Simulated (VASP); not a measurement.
# Cr (Im-3m) in VASP: single point with r2SCAN

Aim: the single point of Cr with r2SCAN.

Everything below comes from runs of VASP 6.6.1. Logs are shortened: lines on timing, memory, paths and dates and some standing lists are left out, and cuts for length are marked.

## Step 1: The cell of the first run

The structure is cubic, space group Im-3m (No. 229). Conventional cell: a = 2.884 Å, b = 2.884 Å, c = 2.884 Å, α = 90.00°, β = 90.00°, γ = 90.00°. Cr (site symmetry m-3m) has 14 Cr at 2.50 to 2.88 Å within 3.3 Å.

## Step 2: Single point, r2SCAN

POSCAR

```
Cr
1.0
    0.0000000000      2.8839000000      2.8839000000
    2.8839000000      0.0000000000      2.8839000000
    2.8839000000      2.8839000000      0.0000000000
Cr
4
Direct
    0.0000000000      0.0000000000      0.0000000000
    0.2500000000      0.2500000000      0.2500000000
    0.5000000000      0.5000000000      0.5000000000
    0.7500000000      0.7500000000      0.7500000000
```

INCAR.step1

```
SYSTEM = Cr
ALGO     = Normal         ! electronic algorithm
EDIFF    = 1E-4           ! SCF threshold, eV
ENCUT    = 520            ! plane-wave cutoff, eV
GGA      = PE             ! functional
ISMEAR   = -1             ! smearing method
LASPH    = .TRUE.         ! aspherical terms in the spheres
LCHARG   = .FALSE.        ! write CHGCAR
LREAL    = .FALSE.        ! projectors in reciprocal space
LWAVE    = .TRUE.         ! write WAVECAR
NBANDS   = 32             ! bands
NELM     = 60             ! most SCF steps
PREC     = Accurate       ! precision mode
SIGMA    = 0.08           ! smearing width, eV
```

INCAR.step2

```
SYSTEM = Cr
ALGO     = Normal         ! electronic algorithm
EDIFF    = 1E-6           ! SCF threshold, eV
ENCUT    = 520            ! plane-wave cutoff, eV
ISIF     = 2              ! what is computed and relaxed
ISMEAR   = -1             ! smearing method
ISTART   = 1            
LASPH    = .TRUE.         ! aspherical terms in the spheres
LCHARG   = .FALSE.        ! write CHGCAR
LMIXTAU  = .TRUE.       
LREAL    = .FALSE.        ! projectors in reciprocal space
LWAVE    = .FALSE.        ! write WAVECAR
METAGGA  = R2SCAN         ! meta-GGA
NBANDS   = 32             ! bands
NELM     = 60             ! most SCF steps
PREC     = Accurate       ! precision mode
SIGMA    = 0.08           ! smearing width, eV
```

KPOINTS

```
k-points
0
G
  9 9 9
  0 0 0
```

Potentials or basis: VASP PAW PBE potentials, release 64 (Cr_pv).

On the command line:

```sh
> cat potpaw_PBE.64/Cr_pv/POTCAR > POTCAR
> cp INCAR.step1 INCAR
> mpirun -np 1 vasp_std > vasp.out
> cp INCAR.step2 INCAR
> mpirun -np 1 vasp_std > vasp.out
```

OUTCAR:

```text
SYSTEM = Cr
   EDIFF = 1E-6
   ENCUT = 520
   ISIF = 2
   ISMEAR = -1
   ISTART = 1
   LASPH = .TRUE.
   LREAL = .FALSE.
   METAGGA = R2SCAN
   NELM = 60
   PREC = Accurate

 ion  position               nearest neighbor table
   1  0.000  0.000  0.000-   4 2.50   4 2.50   4 2.50   2 2.50   4 2.50   2 2.50   2 2.50   2 2.50
                             3 2.88   3 2.88   3 2.88   3 2.88   3 2.88   3 2.88
   2  0.250  0.250  0.250-   1 2.50   1 2.50   1 2.50   1 2.50   3 2.50   3 2.50   3 2.50   3 2.50
                             4 2.88   4 2.88   4 2.88   4 2.88   4 2.88   4 2.88
   3  0.500  0.500  0.500-   2 2.50   2 2.50   2 2.50   2 2.50   4 2.50   4 2.50   4 2.50   4 2.50
                             1 2.88   1 2.88   1 2.88   1 2.88   1 2.88   1 2.88
   4  0.750  0.750  0.750-   3 2.50   3 2.50   3 2.50   1 2.50   3 2.50   1 2.50   1 2.50   1 2.50
                             2 2.88   2 2.88   2 2.88   2 2.88   2 2.88   2 2.88

  LATTYP: Found a face centered cubic cell.
 ALAT       =     5.7678000000

  Lattice vectors:

 A1 = (   0.0000000000,   2.8839000000,   2.8839000000)
 A2 = (   2.8839000000,   0.0000000000,   2.8839000000)
 A3 = (   2.8839000000,   2.8839000000,   0.0000000000)

Analysis of symmetry for initial positions (statically):
=====================================================================
 Subroutine PRICEL returns following result:

  LATTYP: Found a body centered cubic cell.
 ALAT       =     2.8839000000

  Lattice vectors:

 A1 = (  -1.4419500000,  -1.4419500000,  -1.4419500000)
 A2 = (   1.4419500000,  -1.4419500000,   1.4419500000)
 A3 = (  -1.4419500000,   1.4419500000,   1.4419500000)

   4 primitive cells build up your supercell.

 Routine SETGRP: Setting up the symmetry group for a
 face centered cubic supercell.

 Subroutine GETGRP returns: Found 48 space group operations
 (whereof 48 operations were pure point group operations)
 out of a pool of 48 trial point group operations.

The static configuration has the point symmetry O_h .

Analysis of symmetry for dynamics (positions and initial velocities):
=====================================================================
 Subroutine PRICEL returns following result:

  LATTYP: Found a body centered cubic cell.
 ALAT       =     2.8839000000

  Lattice vectors:

 A1 = (  -1.4419500000,  -1.4419500000,  -1.4419500000)
 A2 = (   1.4419500000,  -1.4419500000,   1.4419500000)
 A3 = (  -1.4419500000,   1.4419500000,   1.4419500000)

   4 primitive cells build up your supercell.

 Routine SETGRP: Setting up the symmetry group for a
 face centered cubic supercell.

 Subroutine GETGRP returns: Found 48 space group operations
 (whereof 48 operations were pure point group operations)
 out of a pool of 48 trial point group operations.

The dynamic configuration has the point symmetry O_h .

 Subroutine INISYM returns: Found 48 space group operations
 (whereof 48 operations are pure point group operations),
 and found     4 'primitive' translations

----------------------------------------------------------------------------------------

                                     Primitive cell

  volume of cell :      11.9925

  direct lattice vectors                    reciprocal lattice vectors
    -1.441950000 -1.441950000 -1.441950000    -0.346752661 -0.346752661  0.000000000
     1.441950000 -1.441950000  1.441950000     0.000000000 -0.346752661  0.346752661
    -1.441950000  1.441950000  1.441950000    -0.346752661  0.000000000  0.346752661

  length of vectors
     2.497530662  2.497530662  2.497530662     0.490382316  0.490382316  0.490382316

  position of ions in fractional coordinates (direct lattice)
     0.000000000  0.000000000  0.000000000

  ion indices of the primitive-cell ions
   primitive index   ion index
                 1           1

----------------------------------------------------------------------------------------

 KPOINTS: k-points

Automatic generation of k-mesh.
 Grid dimensions read from file:
 generate k-points for:    9    9    9

 Generating k-lattice:

  Cartesian coordinates                     Fractional coordinates (reciprocal lattice)
    -0.019264037  0.019264037  0.019264037     0.111111111  0.000000000  0.000000000
     0.019264037 -0.019264037  0.019264037     0.000000000  0.111111111  0.000000000
     0.019264037  0.019264037 -0.019264037     0.000000000  0.000000000  0.111111111

  Length of vectors
     0.033366290  0.033366290  0.033366290

  Shift w.r.t. Gamma in fractional coordinates (k-lattice)
     0.000000000  0.000000000  0.000000000

 Subroutine IBZKPT returns following result:
 ===========================================

 Found     35 irreducible k-points:

 Following reciprocal coordinates:
            Coordinates               Weight
  0.000000  0.000000  0.000000      1.000000
  0.111111  0.000000  0.000000      8.000000
  0.222222  0.000000  0.000000      8.000000
  0.333333  0.000000  0.000000      8.000000
  0.444444  0.000000  0.000000      8.000000
  0.111111  0.111111  0.000000      6.000000
[... 16 lines left out ...]
 -0.333333  0.333333  0.000000     12.000000
  0.444444  0.444444  0.000000      6.000000
 [... further k-points ...]
   k-points           NKPTS =     35   k-points in BZ     NKDIM =     35   number of bands    NBANDS=     32
   number of dos      NEDOS =    301   number of ions     NIONS =      4
   total plane-waves  NPLWV =  27000
   dimension x,y,z NGX =    30 NGY =   30 NGZ =   30
   dimension x,y,z NGXF=    60 NGYF=   60 NGZF=   60
   ions per type =               4
   NGX,Y,Z   is equivalent  to a cutoff of  12.23, 12.23, 12.23 a.u.
   NGXF,Y,Z  is equivalent  to a cutoff of  24.46, 24.46, 24.46 a.u.
 SYSTEM =  Cr
   PREC   = accura    normal or accurate (medium, high low for compatibility)
   ISTART =      1    job   : 0-new  1-cont  2-samecut
   ICHARG =      0    charge: 1-file 2-atom 10-const
   ISPIN  =      1    spin polarized calculation?
   LNONCOLLINEAR =      F non collinear calculations
   LSORBIT =      F    spin-orbit coupling
   LASPH  =      T    aspherical Exc in radial PAW
   ENCUT  =  520.0 eV  38.22 Ry    6.18 a.u.   7.58  7.58  7.58*2*pi/ulx,y,z
   NELM   =     60;   NELMIN=  2; NELMDL=  0     # of ELM steps
   EDIFF  = 0.1E-05   stopping-criterion for ELM
   LREAL  =      F    real-space projection
   EDIFFG = 0.1E-04   stopping-criterion for IOM
   NSW    =      0    number of steps for IOM
   IBRION =     -1    ionic relax: 0-MD 1-quasi-New 2-CG
   NFREE  =      0    steps in history (QN), initial steepest desc. (CG)
   ISIF   =      2    stress and relaxation
   ISYM   =      2    0-nonsym 1-usesym 2-fastsym
   POTIM  = 0.5000    time-step for ionic-motion
   TEBEG  =    0.0;   TEEND  =   0.0 temperature during run
   PSTRESS=    0.0 pullay stress
   NELECT =      48.0000    total number of electrons
   NUPDOWN=      -1.0000    fix difference up-down
   EMIN   =  10.00;   EMAX   =-10.00  energy-range for DOS
   EFERMI =   0.00;   METHOD = LEGACY
   ISMEAR =    -1;   SIGMA  =   0.08  broadening in eV -4-tet -1-fermi 0-gaus
   EFERMI_NEDOS =   21; number of points for ismear=-14 and -15
   IALGO  =     38    algorithm
   IMIX   =      4    mixing-type and parameters
     AMIX     =   0.40;   BMIX     =  1.00
     AMIX_MAG =   1.60;   BMIX_MAG =  1.00
  volume/ion in A,a.u.               =      11.99        80.93
  Fermi-wavevector in a.u.,A,eV,Ry     =   1.637439  3.094310 36.480015  2.681205
  Thomas-Fermi vector in A             =   2.728578
   LORBIT       =      0    0 simple, 1 ext, 2 COOP (PROOUT), +10 PAW based schemes
   METAGGA = R2SCAN    functional components
   LHFCALC =     F    Hartree Fock is set to
   AEXX    =    0.0000 exact exchange contribution
   IVDW    =     0    specifies the selected vdW correction
   LEPSILON=     F    determine dielectric tensor
   LRPA    =     F    only Hartree local field effects (RPA)
 non-spin polarized calculation
  energy-cutoff  :      520.00
  volume of cell :       47.97
 maximum number of plane-waves:      1311
   NGX = 15   NGY = 15   NGZ = 15

 number of electron      48.0000010 magnetization

 Free energy of the ion-electron system (eV)
  ---------------------------------------------------
  ext. energy  EPLUGINS =         0.00000000
  ---------------------------------------------------
  free energy    TOTEN  =       -59.13637440 eV

  energy without entropy =      -59.08250889  energy(sigma->0) =      -59.10944164

 E-fermi :  10.3480     XC(G=0): -14.7420

 val. band max:       10.3331489949   @ k =  -0.2222   0.1111   0.0000
 cond. band min:      10.3874592488   @ k =   0.3333   0.1111   0.0000
 fundamental gap:      0.0543102539
 Fermi energy:        10.3479912681

 k-point     1 :       0.0000    0.0000    0.0000
  band No.  band energies     occupation
      1     -34.5983      2.00000
      2     -34.5983      2.00000
      3     -34.5982      2.00000
      4     -34.4328      2.00000
      5     -34.4328      2.00000
      6     -34.4328      2.00000
[... 24 lines left out ...]
     31      12.7387      0.00000
     32      12.7387      0.00000

 k-point     2 :       0.1111    0.0000    0.0000
  band No.  band energies     occupation
      1     -34.6016      2.00000
      2     -34.6016      2.00000
      3     -34.5696      2.00000
      4     -34.5647      2.00000
      5     -34.5018      2.00000
      6     -34.5018      2.00000
[... 24 lines left out ...]
     31      12.2960      0.00000
     32      12.6615      0.00000

 k-point     3 :       0.2222    0.0000    0.0000
  band No.  band energies     occupation
      1     -34.6612      2.00000
      2     -34.6101      2.00000
      3     -34.6101      2.00000
      4     -34.5575      2.00000
      5     -34.5575      2.00000
      6     -34.4728      2.00000
[... 24 lines left out ...]
     31      12.0194      0.00000
     32      12.4575      0.00000

 k-point     4 :       0.3333    0.0000    0.0000
  band No.  band energies     occupation
      1     -34.6825      2.00000
      2     -34.6196      2.00000
      3     -34.6195      2.00000
      4     -34.5965      2.00000
      5     -34.5964      2.00000
      6     -34.3475      2.00000
[... 24 lines left out ...]
     31      11.9070      0.00000
     32      12.1965      0.00000

 k-point     5 :       0.4444    0.0000    0.0000
  band No.  band energies     occupation
      1     -34.6255      2.00000
      2     -34.6241      2.00000
      3     -34.6241      2.00000
      4     -34.6179      2.00000
      5     -34.6179      2.00000
      6     -34.5013      2.00000
[... 584 lines left out ...]
     31      12.0534      0.00000
     32      12.3083      0.00000

 k-point    22 :      -0.4444    0.3333    0.0000
  band No.  band energies     occupation
      1     -34.8267      2.00000
      2     -34.7648      2.00000
      3     -34.6274      2.00000
      4     -34.5457      2.00000
      5     -34.3662      2.00000
      6     -34.3282      2.00000
[... 24 lines left out ...]
     31      12.0012      0.00000
     32      12.6349      0.00000

 k-point    23 :      -0.3333    0.3333    0.0000
  band No.  band energies     occupation
      1     -34.7981      2.00000
      2     -34.6587      2.00000
      3     -34.6587      2.00000
      4     -34.6582      2.00000
      5     -34.3619      2.00000
      6     -34.3306      2.00000
[... 24 lines left out ...]
     31      12.0862      0.00000
     32      12.0862      0.00000

 k-point    24 :       0.4444    0.4444    0.0000
  band No.  band energies     occupation
      1     -34.8571      2.00000
      2     -34.8571      2.00000
      3     -34.5103      2.00000
      4     -34.4101      2.00000
      5     -34.3475      2.00000
      6     -34.3475      2.00000
[... 24 lines left out ...]
     31      12.0651      0.00000
     32      12.0651      0.00000

 [... further k-points ...]
[... 5 lines left out ...]
  --------------------------------------------------------------------------------------
  -------------------------------------------------------------------------------------
  Total       -4.0371510     -4.0371510     -4.0371510      0.0000000      0.0000000      0.0000000
  in kB     -134.8388331   -134.8388331   -134.8388331      0.0000000      0.0000000      0.0000000
  external PRESSURE =    -134.8388331 kB  Pullay stress =       0.0000000 kB

 VOLUME and BASIS-vectors are now :
 -----------------------------------------------------------------------------
  energy-cutoff  :      520.00
  volume of cell :       47.97
      direct lattice vectors                 reciprocal lattice vectors
     0.000000000  2.883900000  2.883900000    -0.173376331  0.173376331  0.173376331
     2.883900000  0.000000000  2.883900000     0.173376331 -0.173376331  0.173376331
     2.883900000  2.883900000  0.000000000     0.173376331  0.173376331 -0.173376331

 POSITION                                       TOTAL-FORCE (eV/Angst)
 -----------------------------------------------------------------------------------
      0.00000      0.00000      0.00000         0.000000     -0.000000      0.000000
      1.44195      1.44195      1.44195         0.000000     -0.000000     -0.000000
      2.88390      2.88390      2.88390        -0.000000      0.000000     -0.000000
      4.32585      4.32585      4.32585        -0.000000      0.000000      0.000000
 -----------------------------------------------------------------------------------
    total drift:                                0.000000     -0.000000     -0.000000

  FREE ENERGIE OF THE ION-ELECTRON SYSTEM (eV)
  ---------------------------------------------------
  free  energy   TOTEN  =       -59.1363743966 eV

  energy  without entropy=      -59.0825088933  energy(sigma->0) =      -59.10944164
```

Run time: 3.2 min. Hardware: 1 thread of Intel Xeon Platinum 8488C (Sapphire Rapids), shared host; peak memory 0.19 GiB.

What came out:

* Free energy: -59.1364 eV
* Pressure: -13.5 GPa
* Band gap on the k mesh: zero (band 24 reaches 10.39 eV, above the bottom of band 25 at 10.22 eV)

Levels at points of the mesh, in eV from the Fermi level:
```
           k point  band 20  band 21  band 22  band 23  band 24  band 25  band 26  band 27  band 28  band 29
(0.00, 0.00, 0.00)    -2.38    -2.38    -0.89    -0.89    -0.89     1.39     1.39     1.78     1.78     1.78
```

Caveat: the PAW data sets were made with another functional, which shifts forces and pressure a little; the run has no spin polarisation.
